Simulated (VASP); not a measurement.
# Tb (Fm-3m) in VASP: further runs

Tb is run at these levels: PBE; tasks: single point.

All numbers are computed with VASP 6.6.1; they aren't measurements. Logs are shortened: lines on timing, memory, paths and dates and some standing lists are left out, and cuts for length are marked.

### 1 The cell of the first run

It takes space group Fm-3m (No. 225, cubic). The conventional cell has a = 5.029 Å, b = 5.029 Å, c = 5.029 Å, α = 90.00°, β = 90.00°, γ = 90.00°. Tb (site symmetry m-3m) has 12 Tb at 3.56 Å within 4.7 Å.

### 2 Single point, PBE, collinear spin, ferromagnetic start

The input, INCAR:

```
SYSTEM = Tb
ALGO = Normal
EDIFF = 1E-6
ENCUT = 520
GGA = PE
ISIF = 2
ISMEAR = -1
ISPIN = 2
LASPH = .TRUE.
LCHARG = .TRUE.
LELF = .TRUE.
LMAXMIX = 6
LORBIT = 11
LREAL = .FALSE.
LVHAR = .TRUE.
LWAVE = .FALSE.
MAGMOM = 6
NBANDS = 20
NELM = 150
PREC = Accurate
SIGMA = 0.05
```

The input, KPOINTS:

```
k-points
0
G
  15 15 15
  0 0 0
```

The input, POSCAR:

```
Tb
1.0
    0.0000000000      2.5142676560      2.5142676560
    2.5142676560      0.0000000000      2.5142676560
    2.5142676560      2.5142676560      0.0000000000
Tb
1
Direct
    0.0000000000      0.0000000000      0.0000000000
```

Potentials or basis: VASP PAW PBE potentials, release 64 (Tb).

Command:

```
$ cat potpaw_PBE.64/Tb/POTCAR > POTCAR
$ mpirun -np 1 vasp_std > vasp.out
```

OUTCAR:

```text
SYSTEM = Tb
   EDIFF = 1E-6
   ENCUT = 520
   GGA = PE
   ISIF = 2
   ISMEAR = -1
   ISPIN = 2
   LASPH = .TRUE.
   LORBIT = 11
   LREAL = .FALSE.
   NELM = 150
   PREC = Accurate

 ion  position               nearest neighbor table
   1  0.000  0.000  0.000-

  LATTYP: Found a face centered cubic cell.
 ALAT       =     5.0285353120

  Lattice vectors:

 A1 = (   0.0000000000,   2.5142676560,   2.5142676560)
 A2 = (   2.5142676560,   0.0000000000,   2.5142676560)
 A3 = (   2.5142676560,   2.5142676560,   0.0000000000)

Analysis of symmetry for initial positions (statically):
=====================================================================
 Subroutine PRICEL returns:
 Original cell was already a primitive cell.

 Routine SETGRP: Setting up the symmetry group for a
 face centered cubic supercell.

 Subroutine GETGRP returns: Found 48 space group operations
 (whereof 48 operations were pure point group operations)
 out of a pool of 48 trial point group operations.

The static configuration has the point symmetry O_h .

Analysis of symmetry for dynamics (positions and initial velocities):
=====================================================================
 Subroutine PRICEL returns:
 Original cell was already a primitive cell.

 Routine SETGRP: Setting up the symmetry group for a
 face centered cubic supercell.

 Subroutine GETGRP returns: Found 48 space group operations
 (whereof 48 operations were pure point group operations)
 out of a pool of 48 trial point group operations.

The dynamic configuration has the point symmetry O_h .

Analysis of structural, dynamic, and magnetic symmetry:
=====================================================================
 Subroutine PRICEL returns:
 Original cell was already a primitive cell.

 Routine SETGRP: Setting up the symmetry group for a
 face centered cubic supercell.

 Subroutine GETGRP returns: Found 48 space group operations
 (whereof 48 operations were pure point group operations)
 out of a pool of 48 trial point group operations.

The overall configuration has the point symmetry O_h .

 Subroutine INISYM returns: Found 48 space group operations
 (whereof 48 operations are pure point group operations),
 and found     1 'primitive' translations

----------------------------------------------------------------------------------------

                                     Primitive cell

  volume of cell :      31.7881

  direct lattice vectors                    reciprocal lattice vectors
     0.000000000  2.514267656  2.514267656    -0.198865065  0.198865065  0.198865065
     2.514267656  0.000000000  2.514267656     0.198865065 -0.198865065  0.198865065
     2.514267656  2.514267656  0.000000000     0.198865065  0.198865065 -0.198865065

  length of vectors
     3.555711419  3.555711419  3.555711419     0.344444396  0.344444396  0.344444396

  position of ions in fractional coordinates (direct lattice)
     0.000000000  0.000000000  0.000000000

  ion indices of the primitive-cell ions
   primitive index   ion index
                 1           1

----------------------------------------------------------------------------------------

 KPOINTS: k-points

Automatic generation of k-mesh.
 Grid dimensions read from file:
 generate k-points for:   15   15   15

 Generating k-lattice:

  Cartesian coordinates                     Fractional coordinates (reciprocal lattice)
    -0.013257671  0.013257671  0.013257671     0.066666667  0.000000000  0.000000000
     0.013257671 -0.013257671  0.013257671     0.000000000  0.066666667  0.000000000
     0.013257671  0.013257671 -0.013257671     0.000000000  0.000000000  0.066666667

  Length of vectors
     0.022962960  0.022962960  0.022962960

  Shift w.r.t. Gamma in fractional coordinates (k-lattice)
     0.000000000  0.000000000  0.000000000

 Subroutine IBZKPT returns following result:
 ===========================================

 Found    120 irreducible k-points:

 Following reciprocal coordinates:
            Coordinates               Weight
  0.000000  0.000000  0.000000      1.000000
  0.066667  0.000000  0.000000      8.000000
  0.133333  0.000000  0.000000      8.000000
  0.200000  0.000000  0.000000      8.000000
  0.266667  0.000000  0.000000      8.000000
  0.333333  0.000000  0.000000      8.000000
[... 16 lines left out ...]
  0.133333  0.133333  0.000000      6.000000
  0.200000  0.133333  0.000000     24.000000
 [... further k-points ...]
   k-points           NKPTS =    120   k-points in BZ     NKDIM =    120   number of bands    NBANDS=     20
   number of dos      NEDOS =    301   number of ions     NIONS =      1
   total plane-waves  NPLWV =  21952
   dimension x,y,z NGX =    28 NGY =   28 NGZ =   28
   dimension x,y,z NGXF=    56 NGYF=   56 NGZF=   56
   ions per type =               1
   NGX,Y,Z   is equivalent  to a cutoff of  13.09, 13.09, 13.09 a.u.
   NGXF,Y,Z  is equivalent  to a cutoff of  26.18, 26.18, 26.18 a.u.
 SYSTEM =  Tb
   PREC   = accura    normal or accurate (medium, high low for compatibility)
   ISTART =      0    job   : 0-new  1-cont  2-samecut
   ICHARG =      2    charge: 1-file 2-atom 10-const
   ISPIN  =      2    spin polarized calculation?
   LNONCOLLINEAR =      F non collinear calculations
   LSORBIT =      F    spin-orbit coupling
   LASPH  =      T    aspherical Exc in radial PAW
   ENCUT  =  520.0 eV  38.22 Ry    6.18 a.u.   6.61  6.61  6.61*2*pi/ulx,y,z
   NELM   =    150;   NELMIN=  2; NELMDL= -5     # of ELM steps
   EDIFF  = 0.1E-05   stopping-criterion for ELM
   LREAL  =      F    real-space projection
   EDIFFG = 0.1E-04   stopping-criterion for IOM
   NSW    =      0    number of steps for IOM
   IBRION =     -1    ionic relax: 0-MD 1-quasi-New 2-CG
   NFREE  =      0    steps in history (QN), initial steepest desc. (CG)
   ISIF   =      2    stress and relaxation
   ISYM   =      2    0-nonsym 1-usesym 2-fastsym
   POTIM  = 0.5000    time-step for ionic-motion
   TEBEG  =    0.0;   TEEND  =   0.0 temperature during run
   PSTRESS=    0.0 pullay stress
   NELECT =      19.0000    total number of electrons
   NUPDOWN=      -1.0000    fix difference up-down
   EMIN   =  10.00;   EMAX   =-10.00  energy-range for DOS
   EFERMI =   0.00;   METHOD = LEGACY
   ISMEAR =    -1;   SIGMA  =   0.05  broadening in eV -4-tet -1-fermi 0-gaus
   EFERMI_NEDOS =   21; number of points for ismear=-14 and -15
   IALGO  =     38    algorithm
   IMIX   =      4    mixing-type and parameters
     AMIX     =   0.40;   BMIX     =  1.00
     AMIX_MAG =   1.60;   BMIX_MAG =  1.00
  volume/ion in A,a.u.               =      31.79       214.52
  Fermi-wavevector in a.u.,A,eV,Ry     =   1.379022  2.605974 25.874222  1.901702
  Thomas-Fermi vector in A             =   2.504030
   LORBIT       =     11    0 simple, 1 ext, 2 COOP (PROOUT), +10 PAW based schemes
   GGA     = PE    functional components
   LHFCALC =     F    Hartree Fock is set to
   AEXX    =    0.0000 exact exchange contribution
   IVDW    =     0    specifies the selected vdW correction
   LEPSILON=     F    determine dielectric tensor
   LRPA    =     F    only Hartree local field effects (RPA)
 spin polarized calculation
  energy-cutoff  :      520.00
  volume of cell :       31.79
 maximum number of plane-waves:       881
   NGX = 13   NGY = 13   NGZ = 13

 number of electron      19.0000010 magnetization       5.9497044

 Free energy of the ion-electron system (eV)
  ---------------------------------------------------
  ext. energy  EPLUGINS =         0.00000000
  ---------------------------------------------------
  free energy    TOTEN  =        -9.55126323 eV

  energy without entropy =       -9.50928567  energy(sigma->0) =       -9.53027445

 E-fermi :   2.9356     XC(G=0): -10.1346

 val. band max:        2.9279554737   @ k =  -0.4667   0.2000   0.0000
 cond. band min:       2.9357101080   @ k =  -0.4667   0.3333   0.1333
 fundamental gap:      0.0077546343
 Fermi energy:         2.9356049811

 spin component 1

 k-point     1 :       0.0000    0.0000    0.0000
  band No.  band energies     occupation
      1     -43.1727      1.00000
      2     -19.4197      1.00000
      3     -19.4197      1.00000
      4     -19.4197      1.00000
      5      -2.0523      1.00000
      6      -1.2348      1.00000
[... 12 lines left out ...]
     19      15.8742      0.00000
     20      15.8742      0.00000

 k-point     2 :       0.0667    0.0000    0.0000
  band No.  band energies     occupation
      1     -43.1700      1.00000
      2     -19.4534      1.00000
      3     -19.4239      1.00000
      4     -19.4239      1.00000
      5      -1.9278      1.00000
      6      -1.2362      1.00000
[... 498 lines left out ...]
 k-point    24 :       0.2000    0.1333    0.0000
  band No.  band energies     occupation
      1     -43.1504      1.00000
      2     -19.6322      1.00000
      3     -19.4859      1.00000
      4     -19.4799      1.00000
      5      -1.2402      1.00000
      6      -1.2158      1.00000
[... 12 lines left out ...]
     19      14.8139      0.00000
     20      16.6162      0.00000

 [... further k-points ...]

 spin component 2

 k-point     1 :       0.0000    0.0000    0.0000
  band No.  band energies     occupation
      1     -40.5874      1.00000
      2     -17.5051      1.00000
      3     -17.5051      1.00000
      4     -17.5051      1.00000
      5      -1.6457      1.00000
      6       2.5449      0.99960
[... 12 lines left out ...]
     19      16.2798      0.00000
     20      16.2798      0.00000

 k-point     2 :       0.0667    0.0000    0.0000
  band No.  band energies     occupation
      1     -40.5840      1.00000
      2     -17.5462      1.00000
      3     -17.5100      1.00000
      4     -17.5100      1.00000
      5      -1.5153      1.00000
      6       2.5432      0.99961
[... 498 lines left out ...]
 k-point    24 :       0.2000    0.1333    0.0000
  band No.  band energies     occupation
      1     -40.5599      1.00000
      2     -17.7629      1.00000
      3     -17.5836      1.00000
      4     -17.5766      1.00000
      5      -0.5564      1.00000
      6       2.5307      0.99970
[... 12 lines left out ...]
     19      15.2580      0.00000
     20      17.1012      0.00000

 [... further k-points ...]

------------------------ aborting loop because EDIFF is reached ----------------------------------------

  FORCE on cell =-STRESS in cart. coord.  units (eV):
  Direction    XX          YY          ZZ          XY          YZ          ZX
  --------------------------------------------------------------------------------------
  -------------------------------------------------------------------------------------
  Total        0.0418659      0.0418659      0.0418659     -0.0000000     -0.0000000      0.0000000
  in kB        2.1101191      2.1101191      2.1101191     -0.0000000     -0.0000000      0.0000000
  external PRESSURE =       2.1101191 kB  Pullay stress =       0.0000000 kB

 VOLUME and BASIS-vectors are now :
 -----------------------------------------------------------------------------
  energy-cutoff  :      520.00
  volume of cell :       31.79
      direct lattice vectors                 reciprocal lattice vectors
     0.000000000  2.514267656  2.514267656    -0.198865065  0.198865065  0.198865065
     2.514267656  0.000000000  2.514267656     0.198865065 -0.198865065  0.198865065
     2.514267656  2.514267656  0.000000000     0.198865065  0.198865065 -0.198865065

 POSITION                                       TOTAL-FORCE (eV/Angst)
 -----------------------------------------------------------------------------------
      0.00000      0.00000      0.00000         0.000000      0.000000     -0.000000
 -----------------------------------------------------------------------------------
    total drift:                               -0.000000     -0.000000     -0.000000

  FREE ENERGIE OF THE ION-ELECTRON SYSTEM (eV)
  ---------------------------------------------------
  free  energy   TOTEN  =        -9.5512632267 eV

  energy  without entropy=       -9.5092856731  energy(sigma->0) =       -9.53027445

 total charge

# of ion       s       p       d       f       tot
--------------------------------------------------
    1        2.088   5.595   0.522   8.112  16.317

 magnetization (x)

# of ion       s       p       d       f       tot
--------------------------------------------------
    1        0.001  -0.047   0.085   5.685   5.725
```

Run time: 15 min. Hardware: 1 thread of AMD EPYC 9R45, shared host; peak memory 0.25 GiB.

Results:

- Free energy: -9.5513 eV
- Pressure: 0.2 GPa
- Net moment: 5.95 μB per cell
- Site moments: Tb +5.72 μB
- Valence electrons inside the program's atomic spheres: Tb 16.32

Caveat: the magnetic or orbital state may not be the lowest; spin-orbit coupling is left out, which moves the levels of the heavy elements. The state reached can hang on the start; a lower one may exist.

[end of part 1 of 2]
